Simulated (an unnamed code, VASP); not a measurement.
# MnZn3 in VASP and in the unnamed code

```
Mn Zn
1.0
     3.91080    0.00000    0.00000
     0.00000    3.91080    0.00000
     0.00000    0.00000    3.91080
Mn Zn
1 3
Cartesian
  0.0000 0.0000 0.0000
  0.0000 1.9554 1.9554
  1.9554 0.0000 1.9554
  1.9554 1.9554 0.0000
```

Alike in both runs: task relaxation of cell and atoms; functional LDA; k mesh 9 × 9 × 9; occupations fermi-dirac, width 0.05 eV; collinear spin.

|  | VASP | unnamed code |
| --- | --- | --- |
| version | VASP 6.6.1 | unnamed code |
| potentials or method | VASP PAW LDA potentials, release 64 (Mn_pv, Zn) | PAW with the unnamed code's default frozen-core files, scalar-relativistic |
| plane-wave cutoff (eV) | 600 | 420 |
| valence electrons in the cell | 49 | 51 |

```tsv
	VASP	unnamed code	unnamed code less VASP
net moment per atom (μB)	0.40	0.44	+0.034
size of the moment on the site where the two differ most (μB)	1.78	1.91	+0.130
relaxed volume (Å³/atom)	12.26	12.23	-0.030
relaxed length of the cell vector where the two differ most in proportion (Å)	3.660	3.657	-0.0030
```

LDA's correlation is that of Perdew and Zunger in VASP and of Perdew and Wang (1992) in the unnamed code. Site moments also hang on the region over which each program counts them. VASP's potentials hold 49 valence electrons a cell and the unnamed code's 51, so a difference there can come from the potentials and not from the codes.

Noted on VASP's run: the volume moved by over 15 %.

How long it took:

|  | VASP | unnamed code |
| --- | --- | --- |
| wall time | not given | 57 s |
| run on | 1 core | 1 thread |
| processor | Intel Xeon 8259CL | Arm Neoverse V2 |
| launch command | `mpirun -np 1 vasp_std > vasp.out` | `dft run input.yaml --threads 1 --pin off --max-ram 6144MiB --backend cpu --events-out ev --progress --plain --runs-dir out` |

Each time is that of a single run on a host shared with other jobs, which can slow it. The unnamed code's time covers its whole relaxation, of 6 steps. The unnamed code was a development build.
